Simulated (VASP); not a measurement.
Wanted: the native input for a VASP 6.6.1 run.

- Task: single point
- Functional: PBE
- Potentials or basis: VASP PAW PBE potentials, release 64 (Si)
- Cutoff: 500 eV
- k mesh: 10 × 10 × 10
- Occupations: gaussian, width 0.1 eV
- Spin: no spin polarisation
- Dipole correction: no
- Further INCAR settings: ALGO = Normal; EDIFF = 1e-06; NBANDS = 16

The structure of Si lies in POSCAR:

```
Si
1.0
    4.6582326722      0.0000000000      0.0000000000
    0.0000000000      4.6582326722      0.0000000000
    0.0000000000      0.0000000000      4.6582326722
Si
4
Direct
    0.5000000000      0.0000000000      0.0000000000
    0.0000000000      0.5000000000      0.0000000000
    0.0000000000      0.0000000000      0.5000000000
    0.0000000000      0.0000000000      0.0000000000
```

The cell was generated, and may not be a known phase.

The input as run:

INCAR

```
PREC = Accurate
ENCUT = 500
EDIFF = 1E-6
ISMEAR = 0
SIGMA = 0.1
LREAL = False
LASPH = True
NELM = 120
ALGO = Normal
ISIF = 2
LWAVE = False
LCHARG = True
GGA = PE
LELF = True
LVHAR = True
NBANDS = 16
GGA_COMPAT = False
```

KPOINTS

```
Automatic mesh
0
Gamma
  10 10 10
```

Potentials or basis: VASP PAW PBE potentials, release 64 (Si).

The run is started by

```sh
$ cat potpaw_PBE.64/Si/POTCAR > POTCAR
$ mpirun -np 1 vasp_std > vasp.out
```

It gave:

The pressure is 0.0 GPa and the band gap on the k mesh is zero (bands 8 and 9 overlap by 2.84 eV).

It took 44 s on 1 thread of Intel Xeon 8481C, with other jobs on the host, peak memory 0.22 GiB.
